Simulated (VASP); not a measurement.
# TiAl3 (Amm2) in VASP: notebook

The runs below take TiAl3 through single point, with PBEsol.

All numbers are computed with VASP 6.6.1; they aren't measurements. Logs are shortened: lines on timing, memory, paths and dates and some standing lists are left out, and cuts for length are marked.

## (1) The cell of the first run

It takes space group Amm2 (No. 38, orthorhombic). Conventional cell: a = 3.948 Å, b = 7.896 Å, c = 7.896 Å, α = 90.00°, β = 90.00°, γ = 90.00°. Within 3.7 Å of Ti (site symmetry m) lie 12 Al at 2.70 to 2.89 Å and 1 Ti at 3.68 Å. Within 3.3 Å of Al (site symmetry mm2) lie 8 Al at 2.53 to 3.05 Å and 4 Ti at 2.70 Å. Al (site symmetry mm2) has 8 Al at 2.53 to 3.05 Å and 4 Ti at 2.89 Å within 3.3 Å. Al (site symmetry m) has 8 Al at 2.53 to 3.05 Å and 4 Ti at 2.79 to 2.81 Å within 3.3 Å. Within 3.4 Å of Al (site symmetry mm2) lie 8 Al at 2.61 to 2.73 Å and 4 Ti at 2.77 to 2.83 Å. Al (site symmetry mm2) has 4 Ti at 2.77 to 2.83 Å and 8 Al at 2.86 to 2.99 Å within 3.6 Å.

## (2) Single point, PBEsol (atoms displaced along several vibrational modes)

File INCAR:

```
SYSTEM = TiAl3
PREC = Accurate ; ENCUT = 520
EDIFF = 1E-6 ; ISMEAR = 0
SIGMA = 0.15 ; LREAL = .FALSE.
LASPH = .TRUE. ; NELM = 80
ALGO = Fast ; ISIF = 2
LWAVE = .FALSE. ; LCHARG = .FALSE.
GGA = PS ; NBANDS = 31
```

File KPOINTS:

```
Automatic mesh
0
G
  10 8 8
  0 0 0
```

File POSCAR:

```
TiAl3
1.0
   -3.9479576782      0.0000000000      0.0000000000
    0.0000000000      3.9479576782      3.9479576782
    0.0000000000      3.9479576782     -3.9479576782
Ti Al
2 6
Direct
    0.0000000000     -0.0169708000     -0.0169708000
    0.0000000000      0.5169708000      0.5169708000
    0.5000000000      0.7268234598      0.7731765402
    0.5000000000      0.2731765402      0.2268234598
    0.5000000000      0.7268234598      0.2268234598
    0.5000000000      0.2731765402      0.7731765402
    1.0000000000      0.4885024707      0.0114975293
    1.0000000000      0.0114975293      0.4885024707
```

Potentials or basis: VASP PAW PBE potentials, release 64 (Ti_sv, Al).

Run with:

```
> cat potpaw_PBE.64/Ti_sv/POTCAR potpaw_PBE.64/Al/POTCAR > POTCAR
> mpirun -np 1 vasp_std > vasp.out
```

OUTCAR:

```text
SYSTEM = TiAl3
   PREC = Accurate
   ENCUT = 520
   EDIFF = 1E-6
   ISMEAR = 0
   LREAL = .FALSE.
   LASPH = .TRUE.
   NELM = 80
   ISIF = 2
   GGA = PS

 ion  position               nearest neighbor table
   1  0.000  0.983  0.983-   3 2.70   3 2.70   8 2.77   7 2.77   5 2.79   5 2.79   6 2.81   6 2.81
                             7 2.83   8 2.83   4 2.89   4 2.89
   2  0.000  0.517  0.517-   3 2.70   3 2.70   8 2.77   7 2.77   6 2.79   6 2.79   5 2.81   5 2.81
                             8 2.83   7 2.83   4 2.89   4 2.89
   3  0.500  0.727  0.773-   5 2.53   6 2.53   1 2.70   2 2.70   1 2.70   2 2.70   7 2.73   7 2.73
                             8 2.99   8 2.99   6 3.05   5 3.05
   4  0.500  0.273  0.227-   5 2.53   6 2.53   7 2.61   7 2.61   8 2.86   8 2.86   1 2.89   2 2.89
                             1 2.89   2 2.89   6 3.05   5 3.05
   5  0.500  0.727  0.227-   3 2.53   4 2.53   7 2.67   7 2.67   1 2.79   1 2.79   2 2.81   2 2.81
                             8 2.93   8 2.93   4 3.05   3 3.05
   6  0.500  0.273  0.773-   3 2.53   4 2.53   7 2.67   7 2.67   2 2.79   2 2.79   1 2.81   1 2.81
                             8 2.93   8 2.93   4 3.05   3 3.05
   7  0.000  0.489  0.011-   4 2.61   4 2.61   6 2.67   5 2.67   5 2.67   6 2.67   3 2.73   3 2.73
                             1 2.77   2 2.77   2 2.83   1 2.83
   8  0.000  0.011  0.489-   1 2.77   2 2.77   2 2.83   1 2.83   4 2.86   4 2.86   5 2.93   6 2.93
                             5 2.93   6 2.93   3 2.99   3 2.99

  LATTYP: Found a simple tetragonal cell.
 ALAT       =     5.5832552922
 C/A-ratio  =     0.7071067812

  Lattice vectors:

 A1 = (   0.0000000000,   3.9479576782,   3.9479576782)
 A2 = (   0.0000000000,   3.9479576782,  -3.9479576782)
 A3 = (  -3.9479576782,   0.0000000000,   0.0000000000)

Analysis of symmetry for initial positions (statically):
=====================================================================
 Subroutine PRICEL returns:
 Original cell was already a primitive cell.

 Routine SETGRP: Setting up the symmetry group for a
 simple tetragonal supercell.

 Subroutine GETGRP returns: Found  4 space group operations
 (whereof  2 operations were pure point group operations)
 out of a pool of 16 trial point group operations.

The static configuration has the point symmetry C_1h.
 The point group associated with its full space group is C_2v.

Analysis of symmetry for dynamics (positions and initial velocities):
=====================================================================
 Subroutine PRICEL returns:
 Original cell was already a primitive cell.

 Routine SETGRP: Setting up the symmetry group for a
 simple tetragonal supercell.

 Subroutine GETGRP returns: Found  4 space group operations
 (whereof  2 operations were pure point group operations)
 out of a pool of 16 trial point group operations.

The dynamic configuration has the point symmetry C_1h.
 The point group associated with its full space group is C_2v.

 Subroutine INISYM returns: Found  4 space group operations
 (whereof  2 operations are pure point group operations),
 and found     1 'primitive' translations

----------------------------------------------------------------------------------------

                                     Primitive cell

  volume of cell :     123.0687

  direct lattice vectors                    reciprocal lattice vectors
    -3.947957678  0.000000000  0.000000000    -0.253295522  0.000000000  0.000000000
     0.000000000  3.947957678  3.947957678     0.000000000  0.126647761  0.126647761
     0.000000000  3.947957678 -3.947957678     0.000000000  0.126647761 -0.126647761

  length of vectors
     3.947957678  5.583255292  5.583255292     0.253295522  0.179106981  0.179106981

  position of ions in fractional coordinates (direct lattice)
     0.000000000  0.983029200  0.983029200
     0.000000000  0.516970800  0.516970800
     0.500000000  0.726823460  0.773176540
     0.500000000  0.273176540  0.226823460
     0.500000000  0.726823460  0.226823460
     0.500000000  0.273176540  0.773176540
     0.000000000  0.488502471  0.011497529
     0.000000000  0.011497529  0.488502471

  ion indices of the primitive-cell ions
   primitive index   ion index
                 1           1
                 2           2
                 3           3
                 4           4
                 5           5
                 6           6
                 7           7
                 8           8

----------------------------------------------------------------------------------------

 KPOINTS: Automatic mesh

Automatic generation of k-mesh.
 Grid dimensions read from file:
 generate k-points for:   10    8    8

 Generating k-lattice:

  Cartesian coordinates                     Fractional coordinates (reciprocal lattice)
    -0.025329552  0.000000000  0.000000000     0.100000000  0.000000000  0.000000000
     0.000000000  0.015830970  0.015830970     0.000000000  0.125000000  0.000000000
     0.000000000  0.015830970 -0.015830970     0.000000000  0.000000000  0.125000000

  Length of vectors
     0.025329552  0.022388373  0.022388373

  Shift w.r.t. Gamma in fractional coordinates (k-lattice)
     0.000000000  0.000000000  0.000000000

 Subroutine IBZKPT returns following result:
 ===========================================

 Found    126 irreducible k-points:

 Following reciprocal coordinates:
            Coordinates               Weight
  0.000000  0.000000  0.000000      1.000000
  0.100000  0.000000  0.000000      2.000000
  0.200000  0.000000  0.000000      2.000000
  0.300000  0.000000  0.000000      2.000000
  0.400000  0.000000  0.000000      2.000000
  0.500000  0.000000  0.000000      1.000000
[... 16 lines left out ...]
  0.400000  0.375000  0.000000      8.000000
  0.500000  0.375000  0.000000      4.000000
 [... further k-points ...]
   k-points           NKPTS =    126   k-points in BZ     NKDIM =    126   number of bands    NBANDS=     31
   number of dos      NEDOS =    301   number of ions     NIONS =      8
   total plane-waves  NPLWV =  52920
   dimension x,y,z NGX =    30 NGY =   42 NGZ =   42
   dimension x,y,z NGXF=    60 NGYF=   84 NGZF=   84
   ions per type =               2   6
   NGX,Y,Z   is equivalent  to a cutoff of  12.63, 12.51, 12.51 a.u.
   NGXF,Y,Z  is equivalent  to a cutoff of  25.27, 25.01, 25.01 a.u.
 SYSTEM =  TiAl3
   PREC   = accura    normal or accurate (medium, high low for compatibility)
   ISTART =      0    job   : 0-new  1-cont  2-samecut
   ICHARG =      2    charge: 1-file 2-atom 10-const
   ISPIN  =      1    spin polarized calculation?
   LNONCOLLINEAR =      F non collinear calculations
   LSORBIT =      F    spin-orbit coupling
   LASPH  =      T    aspherical Exc in radial PAW
   ENCUT  =  520.0 eV  38.22 Ry    6.18 a.u.   7.34 10.38 10.38*2*pi/ulx,y,z
   NELM   =     80;   NELMIN=  2; NELMDL= -5     # of ELM steps
   EDIFF  = 0.1E-05   stopping-criterion for ELM
   LREAL  =      F    real-space projection
   EDIFFG = 0.1E-04   stopping-criterion for IOM
   NSW    =      0    number of steps for IOM
   IBRION =     -1    ionic relax: 0-MD 1-quasi-New 2-CG
   NFREE  =      0    steps in history (QN), initial steepest desc. (CG)
   ISIF   =      2    stress and relaxation
   ISYM   =      2    0-nonsym 1-usesym 2-fastsym
   POTIM  = 0.5000    time-step for ionic-motion
   TEBEG  =    0.0;   TEEND  =   0.0 temperature during run
   PSTRESS=    0.0 pullay stress
   NELECT =      42.0000    total number of electrons
   NUPDOWN=      -1.0000    fix difference up-down
   EMIN   =  10.00;   EMAX   =-10.00  energy-range for DOS
   EFERMI =   0.00;   METHOD = LEGACY
   ISMEAR =     0;   SIGMA  =   0.15  broadening in eV -4-tet -1-fermi 0-gaus
   EFERMI_NEDOS =   21; number of points for ismear=-14 and -15
   IALGO  =     68    algorithm
   IMIX   =      4    mixing-type and parameters
     AMIX     =   0.40;   BMIX     =  1.00
     AMIX_MAG =   1.60;   BMIX_MAG =  1.00
  volume/ion in A,a.u.               =      15.38       103.81
  Fermi-wavevector in a.u.,A,eV,Ry     =   1.144042  2.161927 17.807753  1.308833
  Thomas-Fermi vector in A             =   2.280736
   LORBIT       =      0    0 simple, 1 ext, 2 COOP (PROOUT), +10 PAW based schemes
   GGA     = PS    functional components
   LHFCALC =     F    Hartree Fock is set to
   AEXX    =    0.0000 exact exchange contribution
   IVDW    =     0    specifies the selected vdW correction
   LEPSILON=     F    determine dielectric tensor
   LRPA    =     F    only Hartree local field effects (RPA)
 non-spin polarized calculation
 RMM-DIIS sequential band-by-band and
 Gauss-broadening in eV      SIGMA  =   0.15
  energy-cutoff  :      520.00
  volume of cell :      123.07
 maximum number of plane-waves:      3348
 NGX is ok and might be reduce to    30

 number of electron      42.0000003 magnetization

 Free energy of the ion-electron system (eV)
  ---------------------------------------------------
  ext. energy  EPLUGINS =         0.00000000
  ---------------------------------------------------
  free energy    TOTEN  =       -43.52404640 eV

  energy without entropy =      -43.47876295  energy(sigma->0) =      -43.50140467

 E-fermi :   9.0063     XC(G=0): -10.9234

 val. band max:        9.0004791028   @ k =   0.0000  -0.1250   0.2500
 cond. band min:       9.0080760729   @ k =   0.0000   0.5000   0.3750
 fundamental gap:      0.0075969701
 Fermi energy:         9.0062594770

 k-point     1 :       0.0000    0.0000    0.0000
  band No.  band energies     occupation
      1     -47.6497      2.00000
      2     -47.6476      2.00000
      3     -24.0770      2.00000
      4     -24.0680      2.00000
      5     -24.0655      2.00000
      6     -24.0619      2.00000
[... 23 lines left out ...]
     30      12.6310      0.00000
     31      14.0117      0.00000
[... 751 lines left out ...]
      1     -47.6484      2.00000
      2     -47.6473      2.00000
      3     -24.0852      2.00000
      4     -24.0821      2.00000
      5     -24.0710      2.00000
      6     -24.0660      2.00000
[... 23 lines left out ...]
     30      11.8240      0.00000
     31      12.0380      0.00000

 [... further k-points ...]

------------------------ aborting loop because EDIFF is reached ----------------------------------------

  FORCE on cell =-STRESS in cart. coord.  units (eV):
  Direction    XX          YY          ZZ          XY          YZ          ZX
  --------------------------------------------------------------------------------------
  -------------------------------------------------------------------------------------
  Total        1.2277807      3.2870128      2.1997571      0.0000000      0.0000000      0.0000000
  in kB       15.9839432     42.7921906     28.6376815      0.0000000      0.0000000      0.0000000
  external PRESSURE =      29.1379385 kB  Pullay stress =       0.0000000 kB

 VOLUME and BASIS-vectors are now :
 -----------------------------------------------------------------------------
  energy-cutoff  :      520.00
  volume of cell :      123.07
      direct lattice vectors                 reciprocal lattice vectors
    -3.947957678  0.000000000  0.000000000    -0.253295522  0.000000000  0.000000000
     0.000000000  3.947957678  3.947957678     0.000000000  0.126647761  0.126647761
     0.000000000  3.947957678 -3.947957678     0.000000000  0.126647761 -0.126647761

 POSITION                                       TOTAL-FORCE (eV/Angst)
 -----------------------------------------------------------------------------------
      0.00000      7.76192      0.00000         0.000000      0.726381      0.104150
      0.00000      4.08196      0.00000         0.000000     -0.726381      0.104150
     -1.97398      5.92194     -0.18300         0.000000      0.000000      1.679319
     -1.97398      1.97398      0.18300         0.000000      0.000000     -1.944673
     -1.97398      3.76496      1.97398         0.000000      1.803666     -0.047991
     -1.97398      4.13096     -1.97398         0.000000     -1.803666     -0.047991
      0.00000      1.97398      1.88320         0.000000      0.000000      0.323263
      0.00000      1.97398     -1.88320         0.000000      0.000000     -0.170228
 -----------------------------------------------------------------------------------
    total drift:                               -0.000000      0.000000     -0.000410

  FREE ENERGIE OF THE ION-ELECTRON SYSTEM (eV)
  ---------------------------------------------------
  free  energy   TOTEN  =       -43.5240463987 eV

  energy  without entropy=      -43.4787629498  energy(sigma->0) =      -43.50140467
```

Run time: 30 min. Hardware: 1 thread of AMD EPYC 7R13, shared host; peak memory 0.5 GiB.

Results:

```yaml
Free_energy: -43.5240 eV
Pressure: 2.9 GPa
Largest_force: 1.945 eV/Å
Band_gap_on_the_k_mesh: zero (bands 21 and 22 overlap by 0.50 eV)
```

Forces in eV/Å, atoms in the order of the input:
```
Ti   0.000  0.726  0.104
Ti   0.000 -0.726  0.104
Al   0.000  0.000  1.679
Al   0.000  0.000 -1.945
Al   0.000  1.804 -0.048
Al   0.000 -1.804 -0.048
Al   0.000  0.000  0.323
Al   0.000  0.000 -0.170
```

Caveat: the cell differs from its parent crystal (atoms displaced along several vibrational modes); the PAW data sets were made with another functional, which shifts forces and pressure a little.

## (3) Single point, PBEsol (atoms displaced along several vibrational modes)

File INCAR:

```
  ALGO = Fast
  EDIFF = 1E-6
  ENCUT = 520
  GGA = PS
  ISIF = 2
  ISMEAR = 0
  LASPH = T
  LCHARG = F
  LREAL = F
  LWAVE = F
  NBANDS = 31
  NELM = 80
  PREC = Accurate
  SIGMA = 0.15
```

File KPOINTS:

```
k-points
0
Gamma
  10 8 8
```

File POSCAR:

```
TiAl3
1.0
   -3.9479576782      0.0000000000      0.0000000000
    0.0000000000      3.9479576782      3.9479576782
    0.0000000000      3.9479576782     -3.9479576782
Ti Al
2 6
Direct
    0.0000000000     -0.0135766400     -0.0135766400
    0.0000000000      0.5135766400      0.5135766400
    0.5000000000      0.7314587678      0.7685412322
    0.5000000000      0.2685412322      0.2314587678
    0.5000000000      0.7314587678      0.2314587678
    0.5000000000      0.2685412322      0.7685412322
    1.0000000000      0.4908019765      0.0091980235
    1.0000000000      0.0091980235      0.4908019765
```

Potentials or basis: VASP PAW PBE potentials, release 64 (Ti_sv, Al).

Run with:

```
> cat potpaw_PBE.64/Ti_sv/POTCAR potpaw_PBE.64/Al/POTCAR > POTCAR
> mpirun -np 1 vasp_std > vasp.out
```

It took 22 min on 1 thread of AMD EPYC 7R13 (Zen 3), shared host; peak memory 0.46 GiB.

It converged, with:

```
Free energy            : -43.7997 eV
Pressure               : 1.9 GPa
Largest force          : 1.466 eV/Å
Band gap on the k mesh : zero (bands 21 and 22 overlap by 0.59 eV)
```

Forces on the atoms (eV/Å):
```
Ti   0.000  0.572  0.063
Ti   0.000 -0.572  0.063
Al   0.000  0.000  1.301
Al   0.000  0.000 -1.466
Al   0.000  1.378 -0.030
Al   0.000 -1.378 -0.030
Al   0.000  0.000  0.252
Al   0.000  0.000 -0.154
```

Stress tensor (GPa, compression positive):
```
1.06 0.00 0.00
0.00 2.86 0.00
0.00 0.00 1.89
```

Levels at points of the mesh, in eV from the Fermi level:
| k point | band 18 | band 19 | band 20 | band 21 | band 22 | band 23 | band 24 | band 25 |
| --- | --- | --- | --- | --- | --- | --- | --- | --- |
| (0.00, 0.00, 0.00) | -2.07 | -1.25 | -1.23 | 0.02 | 0.19 | 0.23 | 0.24 | 0.93 |
| (0.50, 0.00, 0.00) | -2.16 | -2.12 | -2.12 | 0.06 | 0.47 | 0.71 | 0.82 | 0.99 |
| (0.00, 0.50, 0.00) | -1.60 | -0.81 | -0.69 | -0.38 | -0.02 | 0.08 | 0.61 | 1.43 |
| (0.50, 0.50, 0.00) | -2.78 | -2.53 | -2.19 | -0.90 | -0.09 | 1.03 | 1.08 | 1.11 |
| (0.00, 0.50, 0.50) | -1.83 | 0.09 | 0.32 | 0.35 | 0.51 | 0.75 | 0.79 | 0.87 |
| (0.50, 0.50, 0.50) | -1.23 | -1.18 | -0.87 | 0.11 | 0.91 | 0.91 | 0.93 | 1.15 |

Caveat: the cell differs from its parent crystal (atoms displaced along several vibrational modes); the PAW data sets were made with another functional, which shifts forces and pressure a little.
